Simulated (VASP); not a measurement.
# B2Ru3 (Pn-3m) in VASP: single point with PBE

Aim: the single point of B2Ru3 with PBE.

All numbers are computed with VASP 6.6.1; they aren't measurements. Logs are shortened: lines on timing, memory, paths and dates and some standing lists are left out, and cuts for length are marked.

### Step 1. The cell of the first run

The structure is cubic, space group Pn-3m (No. 224). The conventional cell has a = 5.098 Å, b = 5.098 Å, c = 5.098 Å, α = 90.00°, β = 90.00°, γ = 90.00°. Within 2.9 Å of B (site symmetry -3m) lie 6 Ru at 2.21 Å. Within 2.9 Å of Ru (site symmetry -42m) lie 4 B at 2.21 Å and 4 Ru at 2.55 Å.

The cell was generated, and may not be a known phase.

### Step 2. Single point, PBE, collinear spin, ferromagnetic start

Input file INCAR:

```
SYSTEM = B2Ru3
PREC = Accurate
ENCUT = 500
EDIFF = 1E-6
ISMEAR = 0
SIGMA = 0.1
LREAL = .False.
LASPH = .True.
NELM = 200
ALGO = Normal
ISIF = 2
LWAVE = .False.
LCHARG = .True.
ISPIN = 2
MAGMOM = 0 0 0 0 1 1 1 1 1 1
LORBIT = 11
LMAXMIX = 4
GGA = PE
LELF = .True.
LVHAR = .True.
NBANDS = 63
GGA_COMPAT = .False.
```

Input file KPOINTS:

```
regular mesh
0
Gamma
  4 4 4
  0 0 0
```

Input file POSCAR:

```
B2Ru3
1.0
    5.0979022453      0.0000000000      0.0000000000
    0.0000000000      5.0979022453      0.0000000000
    0.0000000000      0.0000000000      5.0979022453
B Ru
4 6
Direct
    0.2500000000      0.2500000000      0.2500000000
    0.2500000000      0.7500000000      0.7500000000
    0.7500000000      0.7500000000      0.2500000000
    0.7500000000      0.2500000000      0.7500000000
    0.0000000000      0.5000000000      0.5000000000
    0.0000000000      0.5000000000      0.0000000000
    0.5000000000      0.0000000000      0.5000000000
    0.0000000000      0.0000000000      0.5000000000
    0.5000000000      0.0000000000      0.0000000000
    0.5000000000      0.5000000000      0.0000000000
```

Potentials or basis: VASP PAW PBE potentials, release 64 (B, Ru_pv).

Launch:

```
$ cat potpaw_PBE.64/B/POTCAR potpaw_PBE.64/Ru_pv/POTCAR > POTCAR
$ mpirun -np 1 vasp_std > vasp.out
```

OUTCAR:

```text
SYSTEM = B2Ru3
   PREC = Accurate
   ENCUT = 500
   EDIFF = 1E-6
   ISMEAR = 0
   LREAL = .False.
   LASPH = .True.
   NELM = 200
   ISIF = 2
   ISPIN = 2
   LORBIT = 11
   GGA = PE

 ion  position               nearest neighbor table
   1  0.250  0.250  0.250-   5 2.21   6 2.21   7 2.21   8 2.21   9 2.21  10 2.21
   2  0.250  0.750  0.750-   5 2.21   6 2.21   7 2.21   8 2.21   9 2.21  10 2.21
   3  0.750  0.750  0.250-   5 2.21   6 2.21   7 2.21   8 2.21   9 2.21  10 2.21
   4  0.750  0.250  0.750-   5 2.21   6 2.21   7 2.21   8 2.21   9 2.21  10 2.21
   5  0.000  0.500  0.500-   1 2.21   2 2.21   3 2.21   4 2.21   6 2.55   8 2.55   6 2.55   8 2.55
[... 7 lines left out ...]
   9  0.500  0.000  0.000-   1 2.21   2 2.21   3 2.21   4 2.21   7 2.55  10 2.55   7 2.55  10 2.55

  10  0.500  0.500  0.000-   1 2.21   2 2.21   3 2.21   4 2.21   6 2.55   9 2.55   9 2.55   6 2.55

  LATTYP: Found a simple cubic cell.
 ALAT       =     5.0979022453

  Lattice vectors:

 A1 = (   5.0979022453,   0.0000000000,   0.0000000000)
 A2 = (   0.0000000000,   5.0979022453,   0.0000000000)
 A3 = (   0.0000000000,   0.0000000000,   5.0979022453)

Analysis of symmetry for initial positions (statically):
=====================================================================
 Subroutine PRICEL returns:
 Original cell was already a primitive cell.

 Routine SETGRP: Setting up the symmetry group for a
 simple cubic supercell.

 Subroutine GETGRP returns: Found 48 space group operations
 (whereof 24 operations were pure point group operations)
 out of a pool of 48 trial point group operations.

The static configuration has the point symmetry T_d .
 The point group associated with its full space group is O_h .

Analysis of symmetry for dynamics (positions and initial velocities):
=====================================================================
 Subroutine PRICEL returns:
 Original cell was already a primitive cell.

 Routine SETGRP: Setting up the symmetry group for a
 simple cubic supercell.

 Subroutine GETGRP returns: Found 48 space group operations
 (whereof 24 operations were pure point group operations)
 out of a pool of 48 trial point group operations.

The dynamic configuration has the point symmetry T_d .
 The point group associated with its full space group is O_h .

Analysis of structural, dynamic, and magnetic symmetry:
=====================================================================
 Subroutine PRICEL returns:
 Original cell was already a primitive cell.

 Routine SETGRP: Setting up the symmetry group for a
 simple cubic supercell.

 Subroutine GETGRP returns: Found 48 space group operations
 (whereof 24 operations were pure point group operations)
 out of a pool of 48 trial point group operations.

The overall configuration has the point symmetry T_d .
 The point group associated with its full space group is O_h .

 Subroutine INISYM returns: Found 48 space group operations
 (whereof 24 operations are pure point group operations),
 and found     1 'primitive' translations

----------------------------------------------------------------------------------------

                                     Primitive cell

  volume of cell :     132.4874

  direct lattice vectors                    reciprocal lattice vectors
     5.097902245  0.000000000  0.000000000     0.196159116  0.000000000  0.000000000
     0.000000000  5.097902245  0.000000000     0.000000000  0.196159116  0.000000000
     0.000000000  0.000000000  5.097902245     0.000000000  0.000000000  0.196159116

  length of vectors
     5.097902245  5.097902245  5.097902245     0.196159116  0.196159116  0.196159116

  position of ions in fractional coordinates (direct lattice)
     0.250000000  0.250000000  0.250000000
     0.250000000  0.750000000  0.750000000
     0.750000000  0.750000000  0.250000000
     0.750000000  0.250000000  0.750000000
     0.000000000  0.500000000  0.500000000
     0.000000000  0.500000000  0.000000000
     0.500000000  0.000000000  0.500000000
     0.000000000  0.000000000  0.500000000
     0.500000000  0.000000000  0.000000000
     0.500000000  0.500000000  0.000000000

[... 61 lines left out ...]
   ISTART =      0    job   : 0-new  1-cont  2-samecut
   ICHARG =      2    charge: 1-file 2-atom 10-const
   ISPIN  =      2    spin polarized calculation?
   LNONCOLLINEAR =      F non collinear calculations
   LSORBIT =      F    spin-orbit coupling
   LASPH  =      T    aspherical Exc in radial PAW
   ENCUT  =  500.0 eV  36.75 Ry    6.06 a.u.   9.29  9.29  9.29*2*pi/ulx,y,z
   NELM   =    200;   NELMIN=  2; NELMDL= -5     # of ELM steps
   EDIFF  = 0.1E-05   stopping-criterion for ELM
   LREAL  =      F    real-space projection
   EDIFFG = 0.1E-04   stopping-criterion for IOM
   NSW    =      0    number of steps for IOM
   IBRION =     -1    ionic relax: 0-MD 1-quasi-New 2-CG
   NFREE  =      0    steps in history (QN), initial steepest desc. (CG)
   ISIF   =      2    stress and relaxation
   ISYM   =      2    0-nonsym 1-usesym 2-fastsym
   POTIM  = 0.5000    time-step for ionic-motion
   TEBEG  =    0.0;   TEEND  =   0.0 temperature during run
   PSTRESS=    0.0 pullay stress
   NELECT =      96.0000    total number of electrons
   NUPDOWN=      -1.0000    fix difference up-down
   EMIN   =  10.00;   EMAX   =-10.00  energy-range for DOS
   EFERMI =   0.00;   METHOD = LEGACY
   ISMEAR =     0;   SIGMA  =   0.10  broadening in eV -4-tet -1-fermi 0-gaus
   EFERMI_NEDOS =   21; number of points for ismear=-14 and -15
   IALGO  =     38    algorithm
   IMIX   =      4    mixing-type and parameters
     AMIX     =   0.40;   BMIX     =  1.00
     AMIX_MAG =   1.60;   BMIX_MAG =  1.00
  volume/ion in A,a.u.               =      13.25        89.41
  Fermi-wavevector in a.u.,A,eV,Ry     =   1.470417  2.778685 29.417497  2.162125
  Thomas-Fermi vector in A             =   2.585676
   LORBIT       =     11    0 simple, 1 ext, 2 COOP (PROOUT), +10 PAW based schemes
   GGA     = PE    functional components
   LHFCALC =     F    Hartree Fock is set to
   AEXX    =    0.0000 exact exchange contribution
   IVDW    =     0    specifies the selected vdW correction
   LEPSILON=     F    determine dielectric tensor
   LRPA    =     F    only Hartree local field effects (RPA)
 spin polarized calculation
 Gauss-broadening in eV      SIGMA  =   0.10
  energy-cutoff  :      500.00
  volume of cell :      132.49
 maximum number of plane-waves:      3407
 NGX is ok and might be reduce to    40

 number of electron      96.0000057 magnetization       0.0063955

 number of electron      96.0000057 magnetization      -0.0017956

 Free energy of the ion-electron system (eV)
  ---------------------------------------------------
  ext. energy  EPLUGINS =         0.00000000
  ---------------------------------------------------
  free energy    TOTEN  =       -77.53859932 eV

  energy without entropy =      -77.48827063  energy(sigma->0) =      -77.51343497

 E-fermi :   8.2446     XC(G=0): -12.2243

 val. band max:        8.2337989837   @ k =   0.2500   0.0000   0.0000
 cond. band min:       8.2842690263   @ k =   0.5000   0.0000   0.0000
 fundamental gap:      0.0504700426
 Fermi energy:         8.2446024913

 spin component 1

 k-point     1 :       0.0000    0.0000    0.0000
  band No.  band energies     occupation
      1     -35.0001      1.00000
      2     -35.0001      1.00000
      3     -35.0001      1.00000
      4     -34.9866      1.00000
      5     -34.9866      1.00000
      6     -34.9866      1.00000
[... 619 lines left out ...]
     59      13.2481      0.00000
     60      14.4765      0.00000
 Fermi energy:         8.2446024913

 spin component 2

 k-point     1 :       0.0000    0.0000    0.0000
  band No.  band energies     occupation
      1     -35.0003      1.00000
      2     -35.0003      1.00000
      3     -35.0003      1.00000
      4     -34.9868      1.00000
      5     -34.9868      1.00000
      6     -34.9868      1.00000
[... 619 lines left out ...]
     59      13.2480      0.00000
     60      14.4764      0.00000
 [bands above 60 left out]

------------------------ aborting loop because EDIFF is reached ----------------------------------------

  FORCE on cell =-STRESS in cart. coord.  units (eV):
  Direction    XX          YY          ZZ          XY          YZ          ZX
  --------------------------------------------------------------------------------------
  -------------------------------------------------------------------------------------
  Total       -0.0281119     -0.0281119     -0.0281119     -0.0000000     -0.0000000      0.0000000
  in kB       -0.3399584     -0.3399584     -0.3399584     -0.0000000     -0.0000000      0.0000000
  external PRESSURE =      -0.3399584 kB  Pullay stress =       0.0000000 kB

 VOLUME and BASIS-vectors are now :
 -----------------------------------------------------------------------------
  energy-cutoff  :      500.00
  volume of cell :      132.49
      direct lattice vectors                 reciprocal lattice vectors
     5.097902245  0.000000000  0.000000000     0.196159116  0.000000000  0.000000000
     0.000000000  5.097902245  0.000000000     0.000000000  0.196159116  0.000000000
     0.000000000  0.000000000  5.097902245     0.000000000  0.000000000  0.196159116

 POSITION                                       TOTAL-FORCE (eV/Angst)
 -----------------------------------------------------------------------------------
      1.27448      1.27448      1.27448        -0.000000     -0.000000      0.000000
      1.27448      3.82343      3.82343         0.000000     -0.000000     -0.000000
      3.82343      3.82343      1.27448         0.000000      0.000000      0.000000
      3.82343      1.27448      3.82343         0.000000     -0.000000     -0.000000
      0.00000      2.54895      2.54895         0.000000     -0.000000      0.000000
      0.00000      2.54895      0.00000         0.000000      0.000000     -0.000000
      2.54895      0.00000      2.54895        -0.000000      0.000000      0.000000
      0.00000      0.00000      2.54895        -0.000000      0.000000      0.000000
      2.54895      0.00000      0.00000         0.000000      0.000000     -0.000000
      2.54895      2.54895      0.00000         0.000000     -0.000000     -0.000000
 -----------------------------------------------------------------------------------
    total drift:                               -0.000000      0.000000     -0.000000

  FREE ENERGIE OF THE ION-ELECTRON SYSTEM (eV)
  ---------------------------------------------------
  free  energy   TOTEN  =       -77.5385993206 eV

  energy  without entropy=      -77.4882706278  energy(sigma->0) =      -77.51343497

 total charge

# of ion       s       p       d       tot
------------------------------------------
    1        0.712   1.084   0.000   1.796
    2        0.712   1.084   0.000   1.796
    3        0.712   1.084   0.000   1.796
    4        0.712   1.084   0.000   1.796
    5        0.395   6.284   6.068  12.747
    6        0.395   6.284   6.068  12.747
    7        0.395   6.284   6.068  12.747
    8        0.395   6.284   6.068  12.747
    9        0.395   6.284   6.068  12.747
   10        0.395   6.284   6.068  12.747
--------------------------------------------------
tot          5.215  42.042  36.411  83.667

 magnetization (x)

# of ion       s       p       d       tot
------------------------------------------
    1        0.000   0.000   0.000   0.000
    2        0.000   0.000   0.000   0.000
    3        0.000   0.000   0.000   0.000
    4        0.000   0.000   0.000   0.000
    5       -0.000  -0.000  -0.000  -0.000
    6       -0.000  -0.000  -0.000  -0.000
    7       -0.000  -0.000  -0.000  -0.000
    8       -0.000  -0.000  -0.000  -0.000
    9       -0.000  -0.000  -0.000  -0.000
   10       -0.000  -0.000  -0.000  -0.000
--------------------------------------------------
tot          0.000   0.000  -0.001  -0.001
```

Wall time 3.3 min (1 thread of Oxide Virtual Turin-like, shared host); peak memory 0.3 GiB.

What came out:

```
Free energy                                           : -77.5386 eV
Pressure                                              : 0.0 GPa
Band gap on the k mesh                                : zero (filled and empty bands overlap)
Net moment                                            : 0.00 μB per cell
Valence electrons inside the program's atomic spheres : B 1.80; Ru 12.75
```

Levels at points of the mesh, in eV from the Fermi level:
Spin up:
```tsv
k point	band 44	band 45	band 46	band 47	band 48	band 49	band 50	band 51	band 52	band 53
(0.00, 0.00, 0.00)	-0.42	-0.42	-0.42	0.23	0.23	0.61	0.61	0.61	1.75	1.75
(0.50, 0.00, 0.00)	-0.56	-0.09	-0.09	-0.03	-0.03	0.04	0.04	0.49	0.49	1.22
(0.50, 0.50, 0.00)	-1.74	-1.06	-1.06	-0.26	-0.26	0.13	0.13	0.27	0.27	2.90
(0.50, 0.50, 0.50)	-1.41	-1.41	-1.16	-1.16	-1.16	-0.72	-0.72	-0.72	-0.57	0.38
```
Spin down:
```csv
k point,band 44,band 45,band 46,band 47,band 48,band 49,band 50,band 51,band 52,band 53
"(0.00, 0.00, 0.00)",-0.42,-0.42,-0.42,0.23,0.23,0.61,0.61,0.61,1.75,1.75
"(0.50, 0.00, 0.00)",-0.56,-0.09,-0.09,-0.03,-0.03,0.04,0.04,0.49,0.49,1.22
"(0.50, 0.50, 0.00)",-1.74,-1.06,-1.06,-0.26,-0.26,0.13,0.13,0.27,0.27,2.90
"(0.50, 0.50, 0.50)",-1.41,-1.41,-1.16,-1.16,-1.16,-0.72,-0.72,-0.72,-0.57,0.38
```

The gap in the log of VASP goes by the Fermi energy; the results here count the filled bands.